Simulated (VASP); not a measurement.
# Ba (P4/nmm) in VASP: single point with LDA

Aim: the single point of Ba with LDA.

Everything below comes from runs of VASP 6.6.1. Logs are shortened: lines on timing, memory, paths and dates and some standing lists are left out, and cuts for length are marked.

## 1. The cell of the first run

It takes space group P4/nmm (No. 129, tetragonal). The conventional cell has a = 4.408 Å, b = 4.408 Å, c = 7.202 Å, α = 90.00°, β = 90.00°, γ = 90.00°. Within 5.8 Å of Ba (site symmetry 4mm) lie 12 Ba at 4.39 to 5.15 Å.

## 2. Single point, LDA

The input, INCAR:

```
PREC = Accurate
ENCUT = 520
EDIFF = 1E-7
ISMEAR = 1
SIGMA = 0.1
LREAL = F
LASPH = T
NELM = 80
ALGO = Normal
ISIF = 2
LWAVE = F
LCHARG = T
LELF = T
LVHAR = T
NBANDS = 17
```

The input, KPOINTS:

```
Automatic mesh
0
Gamma
  4 4 4
```

The input, POSCAR:

```
Ba
1.0
    4.4080000000      0.0000000000      0.0000000000
    0.0000000000      4.4080000000      0.0000000000
    0.0000000000      0.0000000000      7.2020000000
Ba
2
Direct
    0.0000000000      0.5000000000      0.2150000000
    0.5000000000      0.0000000000      0.7850000000
```

Potentials or basis: VASP PAW LDA potentials, release 64 (Ba_sv).

Started as:

```console
> cat potpaw_LDA.64/Ba_sv/POTCAR > POTCAR
> mpirun -np 1 vasp_std > vasp.out
```

OUTCAR:

```text
PREC = Accurate
   ENCUT = 520
   EDIFF = 1E-7
   ISMEAR = 1
   LREAL = F
   LASPH = T
   NELM = 80
   ISIF = 2

 ion  position               nearest neighbor table
   1  0.000  0.500  0.215-   2 4.39   2 4.39   2 4.39   2 4.39
   2  0.500  0.000  0.785-   1 4.39   1 4.39   1 4.39   1 4.39

  LATTYP: Found a simple tetragonal cell.
 ALAT       =     4.4080000000
 C/A-ratio  =     1.6338475499

  Lattice vectors:

 A1 = (   4.4080000000,   0.0000000000,   0.0000000000)
 A2 = (   0.0000000000,   4.4080000000,   0.0000000000)
 A3 = (   0.0000000000,   0.0000000000,   7.2020000000)

Analysis of symmetry for initial positions (statically):
=====================================================================
 Subroutine PRICEL returns:
 Original cell was already a primitive cell.

 Routine SETGRP: Setting up the symmetry group for a
 simple tetragonal supercell.

 Subroutine GETGRP returns: Found 16 space group operations
 (whereof  8 operations were pure point group operations)
 out of a pool of 16 trial point group operations.

The static configuration has the point symmetry D_2d.
 The point group associated with its full space group is D_4h.

Analysis of symmetry for dynamics (positions and initial velocities):
=====================================================================
 Subroutine PRICEL returns:
 Original cell was already a primitive cell.

 Routine SETGRP: Setting up the symmetry group for a
 simple tetragonal supercell.

 Subroutine GETGRP returns: Found 16 space group operations
 (whereof  8 operations were pure point group operations)
 out of a pool of 16 trial point group operations.

The dynamic configuration has the point symmetry D_2d.
 The point group associated with its full space group is D_4h.

 Subroutine INISYM returns: Found 16 space group operations
 (whereof  8 operations are pure point group operations),
 and found     1 'primitive' translations

----------------------------------------------------------------------------------------

                                     Primitive cell

  volume of cell :     139.9382

  direct lattice vectors                    reciprocal lattice vectors
     4.408000000  0.000000000  0.000000000     0.226860254  0.000000000  0.000000000
     0.000000000  4.408000000  0.000000000     0.000000000  0.226860254  0.000000000
     0.000000000  0.000000000  7.202000000     0.000000000  0.000000000  0.138850319

  length of vectors
     4.408000000  4.408000000  7.202000000     0.226860254  0.226860254  0.138850319

  position of ions in fractional coordinates (direct lattice)
     0.000000000  0.500000000  0.215000000
     0.500000000  0.000000000  0.785000000

  ion indices of the primitive-cell ions
   primitive index   ion index
                 1           1
                 2           2

----------------------------------------------------------------------------------------

 KPOINTS: Automatic mesh

Automatic generation of k-mesh.
 Grid dimensions read from file:
 generate k-points for:    4    4    4

 Generating k-lattice:

  Cartesian coordinates                     Fractional coordinates (reciprocal lattice)
     0.056715064  0.000000000  0.000000000     0.250000000  0.000000000  0.000000000
     0.000000000  0.056715064  0.000000000     0.000000000  0.250000000  0.000000000
     0.000000000  0.000000000  0.034712580     0.000000000  0.000000000  0.250000000

  Length of vectors
     0.056715064  0.056715064  0.034712580

  Shift w.r.t. Gamma in fractional coordinates (k-lattice)
     0.000000000  0.000000000  0.000000000

 Subroutine IBZKPT returns following result:
 ===========================================

 Found     18 irreducible k-points:

 Following reciprocal coordinates:
            Coordinates               Weight
  0.000000  0.000000  0.000000      1.000000
  0.250000  0.000000  0.000000      4.000000
  0.500000  0.000000  0.000000      2.000000
  0.250000  0.250000  0.000000      4.000000
  0.500000  0.250000  0.000000      4.000000
  0.500000  0.500000  0.000000      1.000000
[... 10 lines left out ...]
  0.500000  0.250000  0.500000      4.000000
  0.500000  0.500000  0.500000      1.000000
   k-points           NKPTS =     18   k-points in BZ     NKDIM =     18   number of bands    NBANDS=     17
   number of dos      NEDOS =    301   number of ions     NIONS =      2
   total plane-waves  NPLWV =  69984
   dimension x,y,z NGX =    36 NGY =   36 NGZ =   54
   dimension x,y,z NGXF=    72 NGYF=   72 NGZF=  108
   ions per type =               2
   NGX,Y,Z   is equivalent  to a cutoff of  13.58, 13.58, 12.46 a.u.
   NGXF,Y,Z  is equivalent  to a cutoff of  27.15, 27.15, 24.93 a.u.
 SYSTEM =  unknown system
   PREC   = accura    normal or accurate (medium, high low for compatibility)
   ISTART =      0    job   : 0-new  1-cont  2-samecut
   ICHARG =      2    charge: 1-file 2-atom 10-const
   ISPIN  =      1    spin polarized calculation?
   LNONCOLLINEAR =      F non collinear calculations
   LSORBIT =      F    spin-orbit coupling
   LASPH  =      T    aspherical Exc in radial PAW
   ENCUT  =  520.0 eV  38.22 Ry    6.18 a.u.   8.20  8.20 13.39*2*pi/ulx,y,z
   NELM   =     80;   NELMIN=  2; NELMDL= -5     # of ELM steps
   EDIFF  = 0.1E-06   stopping-criterion for ELM
   LREAL  =      F    real-space projection
   EDIFFG = 0.1E-05   stopping-criterion for IOM
   NSW    =      0    number of steps for IOM
   IBRION =     -1    ionic relax: 0-MD 1-quasi-New 2-CG
   NFREE  =      0    steps in history (QN), initial steepest desc. (CG)
   ISIF   =      2    stress and relaxation
   ISYM   =      2    0-nonsym 1-usesym 2-fastsym
   POTIM  = 0.5000    time-step for ionic-motion
   TEBEG  =    0.0;   TEEND  =   0.0 temperature during run
   PSTRESS=    0.0 pullay stress
   NELECT =      20.0000    total number of electrons
   NUPDOWN=      -1.0000    fix difference up-down
   EMIN   =  10.00;   EMAX   =-10.00  energy-range for DOS
   EFERMI =   0.00;   METHOD = LEGACY
   ISMEAR =     1;   SIGMA  =   0.10  broadening in eV -4-tet -1-fermi 0-gaus
   EFERMI_NEDOS =   21; number of points for ismear=-14 and -15
   IALGO  =     38    algorithm
   IMIX   =      4    mixing-type and parameters
     AMIX     =   0.40;   BMIX     =  1.00
     AMIX_MAG =   1.60;   BMIX_MAG =  1.00
  volume/ion in A,a.u.               =      69.97       472.17
  Fermi-wavevector in a.u.,A,eV,Ry     =   0.855932  1.617477  9.967901  0.732620
  Thomas-Fermi vector in A             =   1.972757
   LORBIT       =      0    0 simple, 1 ext, 2 COOP (PROOUT), +10 PAW based schemes
   GGA     = CA    functional components
   LHFCALC =     F    Hartree Fock is set to
   AEXX    =    0.0000 exact exchange contribution
   IVDW    =     0    specifies the selected vdW correction
   LEPSILON=     F    determine dielectric tensor
   LRPA    =     F    only Hartree local field effects (RPA)
 non-spin polarized calculation
 Methfessel and Paxton  Order N= 1 SIGMA  =   0.10
  energy-cutoff  :      520.00
  volume of cell :      139.94
 maximum number of plane-waves:      3800
 NGX is ok and might be reduce to    36

 number of electron      20.0000000 magnetization

 Free energy of the ion-electron system (eV)
  ---------------------------------------------------
  ext. energy  EPLUGINS =         0.00000000
  ---------------------------------------------------
  free energy    TOTEN  =        -4.15183779 eV

  energy without entropy =       -4.15487544  energy(sigma->0) =       -4.15285034

 E-fermi :   1.1286     XC(G=0):  -7.2504

 val. band max:        1.1209434843   @ k =   0.0000   0.0000   0.2500
 cond. band min:       1.1861677310   @ k =   0.2500   0.2500   0.0000
 fundamental gap:      0.0652242468
 Fermi energy:         1.1286437516

 k-point     1 :       0.0000    0.0000    0.0000
  band No.  band energies     occupation
      1     -27.8851      2.00000
      2     -27.8483      2.00000
      3     -13.2281      2.00000
      4     -12.9716      2.00000
      5     -12.9716      2.00000
      6     -12.9079      2.00000
[... 9 lines left out ...]
     16       3.7810      0.00000
     17       4.5877      0.00000

 k-point     2 :       0.2500    0.0000    0.0000
  band No.  band energies     occupation
      1     -27.8718      2.00000
      2     -27.8457      2.00000
      3     -13.1924      2.00000
      4     -13.1196      2.00000
      5     -12.9969      2.00000
      6     -12.9433      2.00000
[... 9 lines left out ...]
     16       3.7656      0.00000
     17       3.9410      0.00000

 k-point     3 :       0.5000    0.0000    0.0000
  band No.  band energies     occupation
      1     -27.8507      2.00000
      2     -27.8507      2.00000
      3     -13.2369      2.00000
      4     -13.2369      2.00000
      5     -12.9983      2.00000
      6     -12.9983      2.00000
[... 9 lines left out ...]
     16       3.2266      0.00000
     17       4.4515      0.00000

 k-point     4 :       0.2500    0.2500    0.0000
  band No.  band energies     occupation
      1     -27.8601      2.00000
      2     -27.8416      2.00000
      3     -13.1649      2.00000
      4     -13.1140      2.00000
      5     -13.0654      2.00000
      6     -13.0224      2.00000
[... 9 lines left out ...]
     16       3.2816      0.00000
     17       3.8166      0.00000
[... 223 lines left out ...]
      1     -27.8583      2.00000
      2     -27.8434      2.00000
      3     -13.1713      2.00000
      4     -13.1091      2.00000
      5     -13.0967      2.00000
      6     -12.9855      2.00000
[... 9 lines left out ...]
     16       3.2620      0.00000
     17       3.3890      0.00000

 k-point    17 :       0.5000    0.2500    0.5000
  band No.  band energies     occupation
      1     -27.8429      2.00000
      2     -27.8429      2.00000
      3     -13.2319      2.00000
      4     -13.2319      2.00000
      5     -13.0273      2.00000
      6     -13.0273      2.00000
[... 9 lines left out ...]
     16       3.0551     -0.00000
     17       4.5125      0.00000

 k-point    18 :       0.5000    0.5000    0.5000
  band No.  band energies     occupation
      1     -27.8350      2.00000
      2     -27.8350      2.00000
      3     -13.2282      2.00000
      4     -13.2282      2.00000
      5     -13.0933      2.00000
      6     -13.0933      2.00000
[... 9 lines left out ...]
     16       3.0654     -0.00000
     17       5.4768      0.00000

------------------------ aborting loop because EDIFF is reached ----------------------------------------

  FORCE on cell =-STRESS in cart. coord.  units (eV):
  Direction    XX          YY          ZZ          XY          YZ          ZX
  --------------------------------------------------------------------------------------
  -------------------------------------------------------------------------------------
  Total       -0.8653768     -0.8653768     -1.3850691      0.0000000      0.0000000      0.0000000
  in kB       -9.9078528     -9.9078528    -15.8579018      0.0000000      0.0000000      0.0000000
  external PRESSURE =     -11.8912025 kB  Pullay stress =       0.0000000 kB

 VOLUME and BASIS-vectors are now :
 -----------------------------------------------------------------------------
  energy-cutoff  :      520.00
  volume of cell :      139.94
      direct lattice vectors                 reciprocal lattice vectors
     4.408000000  0.000000000  0.000000000     0.226860254  0.000000000  0.000000000
     0.000000000  4.408000000  0.000000000     0.000000000  0.226860254  0.000000000
     0.000000000  0.000000000  7.202000000     0.000000000  0.000000000  0.138850319

 POSITION                                       TOTAL-FORCE (eV/Angst)
 -----------------------------------------------------------------------------------
      0.00000      2.20400      1.54843        -0.000000      0.000000      0.408985
      2.20400      0.00000      5.65357         0.000000      0.000000     -0.408985
 -----------------------------------------------------------------------------------
    total drift:                                0.000000      0.000000     -0.000000

  FREE ENERGIE OF THE ION-ELECTRON SYSTEM (eV)
  ---------------------------------------------------
  free  energy   TOTEN  =        -4.1518377893 eV

  energy  without entropy=       -4.1548754356  energy(sigma->0) =       -4.15285034
```

Run time: 26 s. Hardware: 1 thread of Intel Xeon Platinum 8259CL at 2.50GHz (Skylake/Cascade Lake), shared host; peak memory 0.21 GiB.

What came out:

- Free energy: -4.1518 eV
- Pressure: -1.2 GPa
- Largest force: 0.409 eV/Å
- Band gap on the k mesh: zero (bands 10 and 11 overlap by 0.16 eV)

Forces in eV/Å, atoms in the order of the input:
```
Ba   0.000  0.000  0.409
Ba   0.000  0.000 -0.409
```

Stress tensor (GPa, compression positive):
```
-0.99  0.00  0.00
 0.00 -0.99  0.00
 0.00  0.00 -1.59
```

Levels at points of the mesh, in eV from the Fermi level:
```csv
k point,band 7,band 8,band 9,band 10,band 11,band 12,band 13,band 14
"(0.00, 0.00, 0.00)",-13.99,-13.99,-2.70,-0.87,-0.10,1.01,1.22,1.90
"(0.50, 0.00, 0.00)",-14.02,-14.02,-0.58,-0.58,0.31,0.31,1.02,1.02
"(0.50, 0.50, 0.00)",-14.14,-14.14,-0.67,-0.67,-0.10,-0.10,2.18,2.18
"(0.00, 0.00, 0.50)",-14.00,-14.00,-1.91,-1.56,0.12,0.52,0.83,1.95
"(0.50, 0.00, 0.50)",-14.02,-14.02,-0.92,-0.92,0.89,0.89,1.19,1.19
"(0.50, 0.50, 0.50)",-14.14,-14.14,-0.26,-0.26,0.44,0.44,1.02,1.02
```

Caveat: spin-orbit coupling is left out, which moves the levels of the heavy elements.

The gap in the log of VASP goes by the Fermi energy; the results here count the filled bands.